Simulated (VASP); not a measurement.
Set up this calculation in VASP 6.6.1, as the native input.

```yaml
Task: single point
Functional: PBE
Potentials_or_basis: VASP PAW PBE potentials, release 64 (Cu, I)
Cutoff: 520 eV
k_mesh: 8 × 8 × 8
Occupations: gaussian, width 0.05 eV
Spin: no spin polarisation
Dipole_correction: no
Further_INCAR_settings: ALGO = Normal; EDIFF = 1e-07; NBANDS = 16
```

The structure of CuI lies in POSCAR:

```
CuI
1.0
   -0.0397112423      2.6336955265      3.1295937456
    3.1909650255     -0.0733086543      3.1631911575
    3.2149611959      2.6912891088     -0.0973048247
Cu I
1 1
Direct
    0.7484923497      0.7505853825      0.7511315825
    0.0015076503     -0.0005853825     -0.0011315825
```

One way to write it, as run:

INCAR

```
SYSTEM = CuI
PREC = Accurate
ENCUT = 520
EDIFF = 1E-7
ISMEAR = 0
SIGMA = 0.05
LREAL = .False.
LASPH = .True.
NELM = 100
ALGO = Normal
ISIF = 2
LWAVE = .False.
LCHARG = .True.
GGA = PE
LELF = .True.
LVHAR = .True.
NBANDS = 16
```

KPOINTS

```
regular mesh
0
Gamma
  8 8 8
  0 0 0
```

Potentials or basis: VASP PAW PBE potentials, release 64 (Cu, I).

Run with:

```console
$ cat potpaw_PBE.64/Cu/POTCAR potpaw_PBE.64/I/POTCAR > POTCAR
$ mpirun -np 1 vasp_std > vasp.out
```

Results of the run:

The pressure is 0.3 GPa, the largest force is 0.185 eV/Å and the band gap on the k mesh is 1.02 eV, direct.

Caveat: spin-orbit coupling is left out, which moves the levels of the heavy elements.

It took 5.5 min on 1 thread of AMD EPYC 7R43 64-Core Processor (Zen 3) (shared host), peak memory 0.33 GiB.
